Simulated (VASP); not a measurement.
A run of VASP 6.6.1 is set up as follows.

File INCAR:

```
PREC = Accurate
ENCUT = 600
EDIFF = 1E-6
ISMEAR = 1
SIGMA = 0.05
LREAL = F
LASPH = T
NELM = 120
ALGO = Normal
ISIF = 2
LWAVE = F
LCHARG = F
GGA = PE
NBANDS = 21
GGA_COMPAT = F
```

KPOINTS

```
Automatic mesh
0
Gamma
  6 6 2
```

File POSCAR:

```
MgZnTe2
1.0
    4.4322756059      0.0000000000      0.0000000000
   -2.2161378029      3.8384632713      0.0000000000
    0.0000000000      0.0000000000      7.3299550956
Mg Zn Te
1 1 2
Direct
    0.3333333333      0.6666666667      0.0015623261
    0.6666666667      0.3333333333      0.5007584051
    0.3333333333      0.6666666667      0.3847666169
    0.6666666667      0.3333333333      0.8629126520
```

Potentials or basis: VASP PAW PBE potentials, release 64 (Mg, Zn, Te).

The run is started by

```console
$ cat potpaw_PBE.64/Mg/POTCAR potpaw_PBE.64/Zn/POTCAR potpaw_PBE.64/Te/POTCAR > POTCAR
$ mpirun -np 1 vasp_std > vasp.out
```

Estimate the band gap on the k mesh.

1.30 eV, direct.

Estimate the largest force.

0.041 eV/Å.

Predict the pressure.

1.0 GPa.

Forces on the atoms (eV/Å):
```
Mg   0.000  0.000  0.020
Zn   0.000  0.000 -0.020
Te   0.000  0.000 -0.041
Te   0.000  0.000  0.041
```

Caveat: the k points lie up to 0.43 Å⁻¹ apart; spin-orbit coupling is left out, which moves the levels of the heavy elements. PBE gaps usually lie below the measured ones, often by a third to a half.

Timing: the PBE single point behind this (4 atoms in its input) took 30 s of wall time on one MPI rank of Intel Xeon Platinum 8375C (Ice Lake). The host was shared with other jobs, which can slow a run.
